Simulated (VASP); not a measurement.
# Ta3N in VASP: a series of runs

Ta3N is run at these levels: PBE; tasks: single point, relaxation of the atoms.

Everything below comes from runs of VASP 6.6.1. Logs are shortened: lines on timing, memory, paths and dates and some standing lists are left out, and cuts for length are marked.

## 1. The cell of the first run

The cell holds a slab with vacuum, 4 atoms: a = 2.874 Å, b = 2.874 Å, c = 20.027 Å, α = 90.00°, β = 90.00°, γ = 109.47°.

## 2. Single point, PBE

Contents of INCAR:

```
SYSTEM = Ta3N
PREC = Accurate ; ENCUT = 520
EDIFF = 1E-7 ; ISMEAR = 0
SIGMA = 0.1 ; LREAL = .FALSE.
LASPH = .TRUE. ; NELM = 60
ALGO = Normal ; ISIF = 2
LWAVE = .FALSE. ; LCHARG = .FALSE.
LDIPOL = .TRUE. ; IDIPOL = 3
DIPOL = 0.5 0.5 0.361 ; GGA = PE
NBANDS = 27
```

Contents of KPOINTS:

```
regular mesh
0
G
  10 10 1
  0 0 0
```

Contents of POSCAR:

```
Ta3N
1.0
    2.8743098524      0.0000000000      0.0000000000
   -0.9581032841      2.7099253172      0.0000000000
    0.0000000000      0.0000000000     20.0266897040
Ta N
3 1
Direct
    0.5000000000      0.5000000000      0.1997334587
    0.0000000000      0.0000000000      0.3127671377
    0.5000000000      0.5000000000      0.4257663064
    0.6666666667      1.3333333333      0.5056472940
```

Potentials or basis: VASP PAW PBE potentials, release 64 (Ta_pv, N).

Run with:

```bash
$ cat potpaw_PBE.64/Ta_pv/POTCAR potpaw_PBE.64/N/POTCAR > POTCAR
$ mpirun -np 1 vasp_std > vasp.out
```

OUTCAR:

```text
SYSTEM = Ta3N
   PREC = Accurate
   ENCUT = 520
   EDIFF = 1E-7
   ISMEAR = 0
   LREAL = .FALSE.
   LASPH = .TRUE.
   NELM = 60
   ISIF = 2
   GGA = PE

 ion  position               nearest neighbor table
   1  0.500  0.500  0.200-   2 2.81   2 2.81   2 3.26   2 3.26
   2  0.000  0.000  0.313-   3 2.81   3 2.81   1 2.81   1 2.81   3 3.26   3 3.26   1 3.26   1 3.26

   3  0.500  0.500  0.426-   4 1.78   2 2.81   2 2.81   2 3.26   2 3.26
   4  0.667  0.333  0.506-   3 1.78

  LATTYP: Found a base centered orthorhombic cell.
 ALAT       =     3.3189671341
 B/A-ratio  =     1.4142135623
 C/A-ratio  =     6.0340126596

  Lattice vectors:

 A1 = (   2.8743098524,   0.0000000000,   0.0000000000)
 A2 = (  -0.9581032841,   2.7099253172,   0.0000000000)
 A3 = (   0.0000000000,   0.0000000000,  20.0266897040)

Analysis of symmetry for initial positions (statically):
=====================================================================
 Subroutine PRICEL returns:
 Original cell was already a primitive cell.

 Routine SETGRP: Setting up the symmetry group for a
 base centered orthorhombic supercell.

 Subroutine GETGRP returns: Found  2 space group operations
 (whereof  2 operations were pure point group operations)
 out of a pool of  8 trial point group operations.

The static configuration has the point symmetry C_1h.

Analysis of symmetry for dynamics (positions and initial velocities):
=====================================================================
 Subroutine PRICEL returns:
 Original cell was already a primitive cell.

 Routine SETGRP: Setting up the symmetry group for a
 base centered orthorhombic supercell.

 Subroutine GETGRP returns: Found  2 space group operations
 (whereof  2 operations were pure point group operations)
 out of a pool of  8 trial point group operations.

The dynamic configuration has the point symmetry C_1h.

 Subroutine INISYM returns: Found  2 space group operations
 (whereof  2 operations are pure point group operations),
 and found     1 'primitive' translations

----------------------------------------------------------------------------------------

                                     Primitive cell

  volume of cell :     155.9912

  direct lattice vectors                    reciprocal lattice vectors
     2.874309852  0.000000000  0.000000000     0.347909603  0.123004620  0.000000000
    -0.958103284  2.709925317  0.000000000     0.000000000  0.369013859  0.000000000
     0.000000000  0.000000000 20.026689704     0.000000000  0.000000000  0.049933365

  length of vectors
     2.874309852  2.874309852 20.026689704     0.369013859  0.369013859  0.049933365

  position of ions in fractional coordinates (direct lattice)
     0.500000000  0.500000000  0.199733459
     0.000000000  0.000000000  0.312767138
     0.500000000  0.500000000  0.425766306
     0.666666667  0.333333333  0.505647294

  ion indices of the primitive-cell ions
   primitive index   ion index
                 1           1
                 2           2
                 3           3
                 4           4

----------------------------------------------------------------------------------------

 KPOINTS: regular mesh

Automatic generation of k-mesh.
 Grid dimensions read from file:
 generate k-points for:   10   10    1

 Generating k-lattice:

  Cartesian coordinates                     Fractional coordinates (reciprocal lattice)
     0.034790960  0.012300462  0.000000000     0.100000000  0.000000000  0.000000000
     0.000000000  0.036901386  0.000000000     0.000000000  0.100000000  0.000000000
     0.000000000  0.000000000  0.049933365     0.000000000  0.000000000  1.000000000

  Length of vectors
     0.036901386  0.036901386  0.049933365

  Shift w.r.t. Gamma in fractional coordinates (k-lattice)
     0.000000000  0.000000000  0.000000000

 Subroutine IBZKPT returns following result:
 ===========================================

 Found     31 irreducible k-points:

 Following reciprocal coordinates:
            Coordinates               Weight
  0.000000  0.000000  0.000000      1.000000
  0.100000  0.000000  0.000000      4.000000
  0.200000  0.000000  0.000000      4.000000
  0.300000  0.000000  0.000000      4.000000
  0.400000  0.000000  0.000000      4.000000
  0.500000  0.000000  0.000000      2.000000
[... 16 lines left out ...]
  0.300000  0.300000  0.000000      2.000000
  0.400000  0.300000  0.000000      4.000000
 [... further k-points ...]
   k-points           NKPTS =     31   k-points in BZ     NKDIM =     31   number of bands    NBANDS=     27
   number of dos      NEDOS =    301   number of ions     NIONS =      4
   total plane-waves  NPLWV =  86400
   dimension x,y,z NGX =    24 NGY =   24 NGZ =  150
   dimension x,y,z NGXF=    48 NGYF=   48 NGZF=  300
   ions per type =               3   1
   NGX,Y,Z   is equivalent  to a cutoff of  13.88, 13.88, 12.45 a.u.
   NGXF,Y,Z  is equivalent  to a cutoff of  27.76, 27.76, 24.90 a.u.
 SYSTEM =  Ta3N
   PREC   = accura    normal or accurate (medium, high low for compatibility)
   ISTART =      0    job   : 0-new  1-cont  2-samecut
   ICHARG =      2    charge: 1-file 2-atom 10-const
   ISPIN  =      1    spin polarized calculation?
   LNONCOLLINEAR =      F non collinear calculations
   LSORBIT =      F    spin-orbit coupling
   LASPH  =      T    aspherical Exc in radial PAW
   ENCUT  =  520.0 eV  38.22 Ry    6.18 a.u.   5.34  5.34 37.24*2*pi/ulx,y,z
   NELM   =     60;   NELMIN=  2; NELMDL= -5     # of ELM steps
   EDIFF  = 0.1E-06   stopping-criterion for ELM
   LREAL  =      F    real-space projection
   EDIFFG = 0.1E-05   stopping-criterion for IOM
   NSW    =      0    number of steps for IOM
   IBRION =     -1    ionic relax: 0-MD 1-quasi-New 2-CG
   NFREE  =      0    steps in history (QN), initial steepest desc. (CG)
   ISIF   =      2    stress and relaxation
   ISYM   =      2    0-nonsym 1-usesym 2-fastsym
   POTIM  = 0.5000    time-step for ionic-motion
   TEBEG  =    0.0;   TEEND  =   0.0 temperature during run
   PSTRESS=    0.0 pullay stress
   NELECT =      38.0000    total number of electrons
   NUPDOWN=      -1.0000    fix difference up-down
   EMIN   =  10.00;   EMAX   =-10.00  energy-range for DOS
   EFERMI =   0.00;   METHOD = LEGACY
   ISMEAR =     0;   SIGMA  =   0.10  broadening in eV -4-tet -1-fermi 0-gaus
   EFERMI_NEDOS =   21; number of points for ismear=-14 and -15
   IALGO  =     38    algorithm
   IMIX   =      4    mixing-type and parameters
     AMIX     =   0.40;   BMIX     =  1.00
     AMIX_MAG =   1.60;   BMIX_MAG =  1.00
  volume/ion in A,a.u.               =      39.00       263.17
  Fermi-wavevector in a.u.,A,eV,Ry     =   1.022436  1.932123 14.223187  1.045375
  Thomas-Fermi vector in A             =   2.156115
   LORBIT       =      0    0 simple, 1 ext, 2 COOP (PROOUT), +10 PAW based schemes
   GGA     = PE    functional components
   LHFCALC =     F    Hartree Fock is set to
   AEXX    =    0.0000 exact exchange contribution
   IVDW    =     0    specifies the selected vdW correction
   LEPSILON=     F    determine dielectric tensor
   LRPA    =     F    only Hartree local field effects (RPA)
 non-spin polarized calculation
 Gauss-broadening in eV      SIGMA  =   0.10
  energy-cutoff  :      520.00
  volume of cell :      155.99
 maximum number of plane-waves:      4238
 NGX is ok and might be reduce to    24

 dipolmoment           0.000000      0.000000     -0.314344 electrons x Angstroem

 number of electron      37.9999996 magnetization

 dipolmoment           0.000000      0.000000      0.150373 electrons x Angstroem

 Free energy of the ion-electron system (eV)
  ---------------------------------------------------
  ext. energy  EPLUGINS =         0.00000000
  ---------------------------------------------------
  free energy    TOTEN  =       -40.62810581 eV

  energy without entropy =      -40.59367996  energy(sigma->0) =      -40.61089288

 E-fermi :  -1.9101     XC(G=0):  -5.8465

 val. band max:       -1.9156970050   @ k =  -0.4000   0.3000   0.0000
 cond. band min:      -1.9058521345   @ k =   0.1000   0.0000   0.0000
 fundamental gap:      0.0098448705
 Fermi energy:        -1.9101304791

 k-point     1 :       0.0000    0.0000    0.0000
  band No.  band energies     occupation
      1     -36.2554      2.00000
      2     -35.8061      2.00000
      3     -35.5740      2.00000
      4     -35.3508      2.00000
      5     -35.2938      2.00000
      6     -35.2247      2.00000
[... 19 lines left out ...]
     26       1.9346      0.00000
     27       2.0000      0.00000

 k-point     2 :       0.1000    0.0000    0.0000
  band No.  band energies     occupation
      1     -36.2339      2.00000
      2     -35.8247      2.00000
      3     -35.6004      2.00000
      4     -35.3978      2.00000
      5     -35.3578      2.00000
      6     -35.2020      2.00000
[... 19 lines left out ...]
     26       1.7861      0.00000
     27       2.0550      0.00000

 k-point     3 :       0.2000    0.0000    0.0000
  band No.  band energies     occupation
      1     -36.1822      2.00000
      2     -35.9046      2.00000
      3     -35.7096      2.00000
      4     -35.5105      2.00000
      5     -35.4370      2.00000
      6     -35.3098      2.00000
[... 19 lines left out ...]
     26       1.8055      0.00000
     27       2.0799      0.00000

 k-point     4 :       0.3000    0.0000    0.0000
  band No.  band energies     occupation
      1     -36.1553      2.00000
      2     -36.0710      2.00000
      3     -35.8341      2.00000
      4     -35.6930      2.00000
      5     -35.4652      2.00000
      6     -35.4502      2.00000
[... 19 lines left out ...]
     26       2.0744      0.00000
     27       2.4539      0.00000
[... 516 lines left out ...]
      4     -35.6941      2.00000
      5     -35.4351      2.00000
      6     -35.3937      2.00000
[... 19 lines left out ...]
     26       1.3168      0.00000
     27       2.0260      0.00000

 k-point    23 :       0.3000    0.3000    0.0000
  band No.  band energies     occupation
      1     -36.0964      2.00000
      2     -36.0673      2.00000
      3     -35.9801      2.00000
      4     -35.7271      2.00000
      5     -35.7153      2.00000
      6     -35.6826      2.00000
[... 19 lines left out ...]
     26       2.6120      0.00000
     27       3.2640      0.00000

 k-point    24 :       0.4000    0.3000    0.0000
  band No.  band energies     occupation
      1     -36.1709      2.00000
      2     -36.0803      2.00000
      3     -36.0029      2.00000
      4     -35.8521      2.00000
      5     -35.7489      2.00000
      6     -35.6777      2.00000
[... 19 lines left out ...]
     26       3.3436      0.00000
     27       3.9222      0.00000

 [... further k-points ...]

------------------------ aborting loop because EDIFF is reached ----------------------------------------

 vacuum level on the upper side and lower side of the slab       (xc-potential included)         1.641        -1.855

  FORCE on cell =-STRESS in cart. coord.  units (eV):
  Direction    XX          YY          ZZ          XY          YZ          ZX
  --------------------------------------------------------------------------------------
  -------------------------------------------------------------------------------------
  Total        1.5101329      0.7116398      2.6716944     -1.1292398     -2.2816597      3.2267549
  in kB       15.5104959      7.3092148     27.4408324    -11.5983630    -23.4348066     33.1418300
  external PRESSURE =      16.7535144 kB  Pullay stress =       0.0000000 kB

 VOLUME and BASIS-vectors are now :
 -----------------------------------------------------------------------------
  energy-cutoff  :      520.00
  volume of cell :      155.99
      direct lattice vectors                 reciprocal lattice vectors
     2.874309852  0.000000000  0.000000000     0.347909603  0.123004620  0.000000000
    -0.958103284  2.709925317  0.000000000     0.000000000  0.369013859  0.000000000
     0.000000000  0.000000000 20.026689704     0.000000000  0.000000000  0.049933365

 POSITION                                       TOTAL-FORCE (eV/Angst)
 -----------------------------------------------------------------------------------
      0.95810      1.35496      4.00000        -0.056302      0.039812      0.229670
      0.00000      0.00000      6.26369        -0.013224      0.009351     -1.455755
      0.95810      1.35496      8.52669        -1.770212      1.251729      0.951696
      1.59684      0.90331     10.12644         1.839738     -1.300891      0.274389
 -----------------------------------------------------------------------------------
    total drift:                                0.000035     -0.000025     -0.000289

  FREE ENERGIE OF THE ION-ELECTRON SYSTEM (eV)
  ---------------------------------------------------
  free  energy   TOTEN  =       -40.6281058054 eV

  energy  without entropy=      -40.5936799571  energy(sigma->0) =      -40.61089288

 vacuum level on the upper side and lower side of the slab         6.351         2.782
```

It took 6.1 min on 1 thread of Intel Xeon 6975P-C (Granite Rapids), shared host; peak memory 0.33 GiB.

What came out:

```
Free energy            : -40.6281 eV
Largest force          : 2.368 eV/Å
Band gap on the k mesh : zero (bands 19 and 20 overlap by 0.32 eV)
```

Forces in eV/Å, atoms in the order of the input:
```
Ta  -0.056  0.040  0.230
Ta  -0.013  0.009 -1.456
Ta  -1.770  1.252  0.952
N    1.840 -1.301  0.274
```

Levels at points of the mesh, in eV from the Fermi level:
```csv
k point,band 15,band 16,band 17,band 18,band 19,band 20,band 21,band 22,band 23,band 24
"(0.00, 0.00, 0.00)",-1.39,-1.11,-0.52,0.02,0.02,0.90,0.93,1.90,2.76,3.29
"(0.50, 0.00, 0.00)",-1.92,-1.44,-1.02,-0.35,0.09,1.34,2.08,3.10,3.56,3.91
"(0.50, 0.50, 0.00)",-2.09,-2.08,-1.66,-0.49,0.04,2.09,2.33,2.56,3.35,5.84
```

Caveat: spin-orbit coupling is left out, which moves the levels of the heavy elements.

## 3. Relaxation of the atoms, PBE

Contents of INCAR:

```
PREC = Accurate
ENCUT = 520
EDIFF = 1E-6
ISMEAR = 0
SIGMA = 0.1
LREAL = False
LASPH = True
NELM = 80
ALGO = Normal
ISIF = 2
LWAVE = False
LCHARG = False
LDIPOL = True
IDIPOL = 3
DIPOL = 0.5 0.5 0.364
GGA = PE
IBRION = 2
NSW = 36
EDIFFG = -0.025
```

Contents of KPOINTS:

```
regular mesh
0
Gamma
  10 10 1
```

Contents of POSCAR:

```
Ta3N
1.0
    2.8743098524      0.0000000000      0.0000000000
   -0.9581032841      2.7099253172      0.0000000000
    0.0000000000      0.0000000000     20.0266897040
Ta N
3 1
Selective dynamics
Direct
    0.5000000000      0.5000000000      0.1997334587  F F F
    0.0000000000      0.0000000000      0.3127671377  F F F
    0.5000000000      0.5000000000      0.4257663064  F F F
    0.6666666667      0.6666666667      0.5186423646  F F T
```

Potentials or basis: VASP PAW PBE potentials, release 64 (Ta_pv, N).

Run with:

```bash
$ cat potpaw_PBE.64/Ta_pv/POTCAR potpaw_PBE.64/N/POTCAR > POTCAR
$ mpirun -np 1 vasp_std > vasp.out
```

It took 7.1 min on 1 thread of Intel Xeon 8481C, shared host; peak memory 0.35 GiB.

Results (log left out):

* Free energy: -40.0058 eV
* Energy gained by relaxing: 56.8 meV/atom
* Ionic steps: 3
* Band gap on the k mesh: zero (bands 19 and 20 overlap by 0.44 eV)

The path:
```csv
step,energy change (eV),largest force on free atoms (eV/Å),pressure (GPa)
1,0.0000,2.5953,-1.48
2,-0.2172,0.6568,0.65
3,-0.2271,0.0165,1.29
```

Final structure:
```yaml
crystal:
  lattice:
    - [2.87431, 0.00000, 0.00000]
    - [-0.95810, 2.70993, 0.00000]
    - [0.00000, 0.00000, 20.02669]
  atoms:
    - { symbol: Ta, position: [0.50000, 0.50000, 0.19973] }
    - { symbol: Ta, position: [0.00000, 0.00000, 0.31277] }
    - { symbol: Ta, position: [0.50000, 0.50000, 0.42577] }
    - { symbol: N, position: [0.66667, 0.66667, 0.51090] }
```

Levels at points of the mesh, in eV from the Fermi level:
| k point | band 16 | band 17 | band 18 | band 19 | band 20 | band 21 | band 22 | band 23 |
| --- | --- | --- | --- | --- | --- | --- | --- | --- |
| (0.00, 0.00, 0.00) | -0.79 | -0.43 | 0.02 | 0.13 | 0.73 | 1.29 | 1.38 | 2.30 |
| (0.50, 0.00, 0.00) | -1.47 | -1.02 | -0.33 | 0.08 | 1.05 | 1.56 | 3.12 | 3.54 |
| (0.50, 0.50, 0.00) | -1.45 | -0.86 | -0.74 | -0.14 | 2.03 | 2.21 | 2.72 | 3.76 |

Caveat: spin-orbit coupling is left out, which moves the levels of the heavy elements.
